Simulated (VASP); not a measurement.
# Al95CuN96 (a cell with a defect) in VASP: electric field gradients with PBE

Aim: the electric field gradients of Al95CuN96 (a cell with a defect) with PBE.

All numbers are computed with VASP 6.6.1; they aren't measurements. Logs are shortened: lines on timing, memory, paths and dates and some standing lists are left out, and cuts for length are marked.

### 1 The cell of the first run

The cell holds a defect, 192 atoms: a = 12.519 Å, b = 12.519 Å, c = 15.052 Å, α = 90.00°, β = 90.00°, γ = 120.00°.

### 2 Electric field gradients, PBE, collinear spin

Contents of INCAR:

```
SYSTEM = Al95CuN96
PREC = Accurate ; ENCUT = 520
EDIFF = 1E-8 ; ISMEAR = -1
SIGMA = 0.01 ; LREAL = Auto
LASPH = .True. ; NELM = 150
ALGO = Normal ; ISIF = 2
LWAVE = .False. ; LCHARG = .False.
ISPIN = 2 ; MAGMOM = 0 0 0 0 0 0 0 0 0 0 0 0 0 0 0 0 0 0 0 0 0 0 0 0 0 0 0 0 0 0 0 0 0 0 0 0 0 0 0 0 0 0 0 0 0 0 0 0 0 0 0 0 0 0 0 0 0 0 0 0 0 0 0 0 0 0 0 0 0 0 0 0 0 0 0 0 0 0 0 0 0 0 0 0 0 0 0 0 0 0 0 0 0 0 0 0 0 0 0 0 0 0 0 0 0 0 0 0 0 0 0.03 0 0 0 0 0 0.02 0 0 0 0 0 0.02 0 0 0.01 0 0 0 0 0 0.01 0 0 0.02 0 0 0 0 0 0 0 0 0 0 0 0 0 0 0.01 0 0 0.13 0 0.02 0.01 0 0.26 0.15 0 0.02 0 0 0 0 0 0 0 0 0 0 0 0 0 0 0 0 0 0 0.01 0 0 0.26 0 0.02 0.01 0 0 0 0 0 0.74
LORBIT = 11 ; NUPDOWN = 2.0
LMAXMIX = 4 ; GGA = PE
LEFG = .True. ; NBANDS = 494
NCORE = 2
```

Contents of KPOINTS:

```
regular mesh
0
Gamma
  1 1 1
  0 0 0
```

Contents of POSCAR:

```
Al95CuN96
1.0
   12.5190278256      0.0000001155      0.0000000000
   -6.2595140128     10.8417960699      0.0000000000
    0.0000000000      0.0000000000     15.0522098894
Al N Cu
95 96 1
Direct
    0.1672148869      0.0833443582      0.1664294468
    0.0841353197      0.1669105061      0.3330478800
    0.1666857324      0.0831400506      0.4999383967
    0.0840016333      0.1668390796      0.6665582975
    0.1671111137      0.0832324598      0.8331875676
    0.0839678536      0.1667443972      0.9998040739
[... 184 lines left out ...]
    0.8339421388      0.9168358774      0.7938768577
    0.6619325041      0.5798605444      0.4976008940
```

Potentials or basis: VASP PAW PBE potentials, release 64 (Al, N, Cu).

Launch:

```
$ cat potpaw_PBE.64/Al/POTCAR potpaw_PBE.64/N/POTCAR potpaw_PBE.64/Cu/POTCAR > POTCAR
$ mpirun -np 8 vasp_std > vasp.out
```

OUTCAR:

```text
SYSTEM = Al95CuN96
   PREC = Accurate
   ENCUT = 520
   EDIFF = 1E-8
   ISMEAR = -1
   LREAL = Auto
   LASPH = .True.
   NELM = 150
   ISIF = 2
   ISPIN = 2
   LORBIT = 11
   NUPDOWN = 2.0
   GGA = PE

 ion  position               nearest neighbor table
   1  0.167  0.083  0.166-  97 1.90 121 1.90 115 1.90  96 1.91   2 3.09   6 3.09  30 3.09  20 3.09
                            24 3.09  26 3.09  72 3.13  90 3.13  19 3.13  31 3.13  25 3.13   7 3.13
   2  0.084  0.167  0.333- 168 1.90  96 1.90 102 1.90  99 1.92   7 3.09   1 3.09  74 3.09   3 3.09
                            72 3.09   9 3.09  26 3.13   8 3.13  91 3.13  20 3.13  32 3.13  73 3.13
   3  0.167  0.083  0.500- 123 1.90  99 1.90 117 1.90  98 1.91   4 3.09  22 3.09  28 3.09   2 3.09
                            20 3.09  26 3.10  92 3.12  33 3.12  74 3.12   9 3.13  21 3.13  27 3.14
   4  0.084  0.167  0.667- 170 1.90  98 1.90 104 1.90 101 1.91   3 3.09  74 3.09  11 3.09  76 3.09
                             5 3.09   9 3.09  10 3.13  28 3.13  34 3.13  93 3.13  75 3.13  22 3.13
   5  0.167  0.083  0.833- 125 1.90 101 1.90 119 1.90 100 1.91  28 3.09  24 3.09  22 3.09   6 3.09
                            30 3.09   4 3.09  35 3.13  94 3.13  76 3.13  29 3.13  23 3.13  11 3.13
   6  0.084  0.167  1.000- 106 1.90 172 1.90 100 1.90  97 1.91  72 3.09  76 3.09  11 3.09   5 3.09
                             1 3.09   7 3.09  30 3.13  12 3.13  36 3.13  95 3.13  77 3.13  24 3.13
   7  0.167  0.333  0.166-  97 1.90 103 1.90 127 1.90 102 1.92   2 3.09   8 3.09  12 3.09  36 3.09
                             6 3.09  32 3.09  37 3.13  31 3.13  72 3.13  13 3.13   1 3.13  78 3.13
   8  0.084  0.417  0.333- 174 1.90 102 1.90 108 1.90 105 1.92  13 3.09   7 3.09  15 3.09  80 3.09
                            78 3.09   9 3.09   2 3.13  38 3.13  73 3.13  14 3.13  79 3.13  32 3.13
   9  0.168  0.334  0.500-  99 1.90 105 1.90 129 1.90 104 1.92  32 3.09  34 3.09   2 3.09  10 3.09
[... 267 lines left out ...]
 190  0.917  0.833  0.960-  89 1.90  95 1.90  24 1.90  94 1.91
 191  0.834  0.917  0.794-  94 1.90  70 1.90  76 1.90  93 1.91
 192  0.662  0.580  0.498- 153 1.97 159 1.98 183 2.02 158 2.02  56 3.04  62 3.06

  LATTYP: Found a hexagonal cell.
 ALAT       =    12.5190278256
 C/A-ratio  =     1.2023465479

  Lattice vectors:

 A1 = (  12.5190278256,   0.0000001155,   0.0000000000)
 A2 = (  -6.2595140128,  10.8417960699,   0.0000000000)
 A3 = (   0.0000000000,   0.0000000000,  15.0522098894)

Analysis of symmetry for initial positions (statically):
=====================================================================
 Subroutine PRICEL returns:
 Original cell was already a primitive cell.

 Routine SETGRP: Setting up the symmetry group for a
 hexagonal supercell.

 Subroutine GETGRP returns: Found  1 space group operations
 (whereof  1 operations were pure point group operations)
 out of a pool of 24 trial point group operations.

The static configuration has the point symmetry C_1 .

Analysis of symmetry for dynamics (positions and initial velocities):
=====================================================================
 Subroutine PRICEL returns:
 Original cell was already a primitive cell.

 Routine SETGRP: Setting up the symmetry group for a
 hexagonal supercell.

 Subroutine GETGRP returns: Found  1 space group operations
 (whereof  1 operations were pure point group operations)
 out of a pool of 24 trial point group operations.

The dynamic configuration has the point symmetry C_1 .

Analysis of structural, dynamic, and magnetic symmetry:
=====================================================================
 Subroutine PRICEL returns:
 Original cell was already a primitive cell.

 Routine SETGRP: Setting up the symmetry group for a
 hexagonal supercell.

 Subroutine GETGRP returns: Found  1 space group operations
 (whereof  1 operations were pure point group operations)
 out of a pool of 24 trial point group operations.

The overall configuration has the point symmetry C_1 .

 Subroutine INISYM returns: Found  1 space group operations
 (whereof  1 operations are pure point group operations),
 and found     1 'primitive' translations

----------------------------------------------------------------------------------------

                                     Primitive cell

  volume of cell :    2043.0176

  direct lattice vectors                    reciprocal lattice vectors
    12.519027826  0.000000115  0.000000000     0.079878407  0.046117821  0.000000000
    -6.259514013 10.841796070  0.000000000    -0.000000001  0.092235640  0.000000000
[... 128 lines left out ...]
  band No.  band energies     occupation
      1      -9.1163      1.00000
      2      -8.7181      1.00000
      3      -8.7065      1.00000
      4      -8.3995      1.00000
      5      -8.3902      1.00000
      6      -8.3860      1.00000
[... 392 lines left out ...]
    399      11.6547      0.00000
    400      11.6584      0.00000
 Fermi energy:         6.7091313283

 spin component 2

 k-point     1 :       0.0000    0.0000    0.0000
  band No.  band energies     occupation
      1      -9.1060      1.00000
      2      -8.7103      1.00000
      3      -8.6926      1.00000
      4      -8.3873      1.00000
      5      -8.3843      1.00000
      6      -8.3817      1.00000
[... 392 lines left out ...]
    399      11.6550      0.00000
    400      11.6623      0.00000
 [bands above 400 left out]

------------------------ aborting loop because EDIFF is reached ----------------------------------------

  FORCE on cell =-STRESS in cart. coord.  units (eV):
  Direction    XX          YY          ZZ          XY          YZ          ZX
  --------------------------------------------------------------------------------------
  -------------------------------------------------------------------------------------
  Total        0.8598913      4.7865173     -4.9349247     -1.9582203     -0.3972188     -0.0937106
  in kB        0.6743448      3.7536874     -3.8700716     -1.5356775     -0.3115073     -0.0734898
  external PRESSURE =       0.1859869 kB  Pullay stress =       0.0000000 kB

 VOLUME and BASIS-vectors are now :
 -----------------------------------------------------------------------------
  energy-cutoff  :      520.00
  volume of cell :     2043.02
      direct lattice vectors                 reciprocal lattice vectors
    12.519027826  0.000000115  0.000000000     0.079878407  0.046117821  0.000000000
    -6.259514013 10.841796070  0.000000000    -0.000000001  0.092235640  0.000000000
     0.000000000  0.000000000 15.052209889     0.000000000  0.000000000  0.066435428

 POSITION                                       TOTAL-FORCE (eV/Angst)
 -----------------------------------------------------------------------------------
      1.57167      0.90360      2.50513         0.001002     -0.000825      0.005169
      0.00851      1.80961      5.01311        -0.003088     -0.000980     -0.000945
      1.56633      0.90139      7.52518        -0.004670      0.004144     -0.000044
      0.00729      1.80884     10.03318        -0.000145      0.001060      0.001042
      1.57107      0.90239     12.54131        -0.002961     -0.000690     -0.002500
      0.00746      1.80781     15.04926         0.003616     -0.001612      0.001533
[... 184 lines left out ...]
      4.70120      9.94015     11.94960        -0.001777     -0.001014      0.003798
      4.65711      6.28673      7.48999         0.006830     -0.003824     -0.009262
 -----------------------------------------------------------------------------------
    total drift:                                0.084181     -0.012228      0.045154

  FREE ENERGIE OF THE ION-ELECTRON SYSTEM (eV)
  ---------------------------------------------------
  free  energy   TOTEN  =     -1421.8175813363 eV

  energy  without entropy=    -1421.8175030558  energy(sigma->0) =    -1421.81754220

 Electric field gradients (V/A^2)
---------------------------------------------------------------------
 ion       V_xx      V_yy      V_zz      V_xy      V_xz      V_yz
---------------------------------------------------------------------
   1      -2.624    -2.494     5.118     0.017     0.037     0.074
   2      -2.822    -2.861     5.683     0.018    -0.063    -0.144
   3      -3.499    -2.053     5.552     0.133     0.618     0.172
   4      -2.688    -2.745     5.433    -0.016    -0.081    -0.021
   5      -2.735    -2.574     5.309    -0.034     0.059     0.046
   6      -2.569    -2.660     5.229     0.025    -0.033    -0.046
[... 184 lines left out ...]
 191      -0.597    -0.490     1.087     0.007     0.027    -0.128
 192     -10.072   -57.197    67.269    35.246   -45.721   -50.794
---------------------------------------------------------------------

 Electric field gradients after diagonalization (V/A^2)
 (convention: |V_zz| > |V_xx| > |V_yy|)
----------------------------------------------------------------------
 ion       V_xx      V_yy      V_zz     asymmetry (V_yy - V_xx)/ V_zz
----------------------------------------------------------------------
   1      -2.626    -2.493     5.119       0.026
   2      -2.870    -2.816     5.686       0.009
   3      -3.551    -2.047     5.598       0.269
   4      -2.749    -2.684     5.434       0.012
   5      -2.742    -2.567     5.309       0.033
   6      -2.666    -2.563     5.229       0.020
[... 184 lines left out ...]
 191      -0.598    -0.499     1.097       0.090
 192     -81.295   -29.389   110.684       0.469
----------------------------------------------------------------------

           NMR quadrupolar parameters

 Cq : quadrupolar parameter    Cq=e*Q*V_zz/h
 eta: asymmetry parameters     (V_yy - V_xx)/ V_zz
 Q  : nuclear electric quadrupole moment in mb (millibarn)
----------------------------------------------------------------------
 ion       Cq(MHz)       eta       Q (mb)
----------------------------------------------------------------------
   1       0.012       0.026       1.000
   2       0.014       0.009       1.000
   3       0.014       0.269       1.000
   4       0.013       0.012       1.000
   5       0.013       0.033       1.000
   6       0.013       0.020       1.000
[... 184 lines left out ...]
 191       0.003       0.090       1.000
 192       0.268       0.469       1.000
----------------------------------------------------------------------

 total charge

# of ion       s       p       d       tot
------------------------------------------
    1        0.365   0.431   0.000   0.796
    2        0.365   0.431   0.000   0.796
    3        0.366   0.433   0.000   0.799
    4        0.365   0.432   0.000   0.796
    5        0.365   0.432   0.000   0.796
    6        0.365   0.431   0.000   0.796
[... 184 lines left out ...]
  191        1.220   2.631   0.000   3.851
  192        0.431   0.473   9.025   9.929
--------------------------------------------------
tot        152.271 293.655   9.025 454.951

 magnetization (x)

# of ion       s       p       d       tot
------------------------------------------
    1        0.000  -0.000   0.000  -0.000
    2       -0.000   0.000   0.000   0.000
    3       -0.000   0.001   0.000   0.001
    4       -0.000   0.000   0.000   0.000
    5        0.000   0.000   0.000   0.000
    6        0.000   0.000   0.000   0.000
[... 184 lines left out ...]
  191       -0.000   0.000   0.000   0.000
  192       -0.005   0.057   0.638   0.690
--------------------------------------------------
tot          0.025   0.924   0.638   1.587
```

Wall time 28 min (8 MPI ranks of Intel Xeon Platinum 8488C (Sapphire Rapids), shared host); peak memory 0.64 GiB.

What came out:

```yaml
Free_energy: -1421.8176 eV
Pressure: 0.0 GPa
Largest_force: 0.067 eV/Å
Net_moment: 2.00 μB per cell
Site_moments: Al -0.00, +0.00 (each value once); N +0.00, -0.00, +0.02, +0.01, +0.11, +0.23, +0.14 (each value once); Cu +0.69 μB
Largest_electric_field_gradient_by_atom: Al +5.1, +5.7, +5.6, +5.4, +5.3, +5.2, +5.5, +5.0, +6.0, -6.4, -6.1, +5.9, +4.8, +4.7, +7.4, -8.1, +9.8, +9.5, +6.2, +4.9, -7.8, +7.6, +8.6 (each value once); N +1.1, +1.2, +1.4, +1.6, +1.3, +3.5, -1.7, +1.0, +1.8, +1.9, +2.4, +1.5, -5.8, +19.7, +3.3, +53.4, +27.8, +3.6, -5.4, +2.0, +1.7, +53.1, +3.4, +2.2 (each value once); Cu +110.7 V/Å²
Valence_electrons_inside_the_program's_atomic_spheres: Al 0.80, 0.81, 0.79 (each value once); N 3.85, 3.84, 3.86, 3.81, 3.78 (each value once); Cu 9.93
```

Stress tensor (GPa, compression positive):
```
 0.07 -0.15 -0.01
-0.15  0.38 -0.03
-0.01 -0.03 -0.39
```

Caveat: the k points lie up to 0.58 Å⁻¹ apart; without QUAD_EFG the Cq values of the log hold for a quadrupole moment of 1 mb, not for the nuclei; the total moment is fixed, so each spin has its own Fermi level and the state may be an excited one.
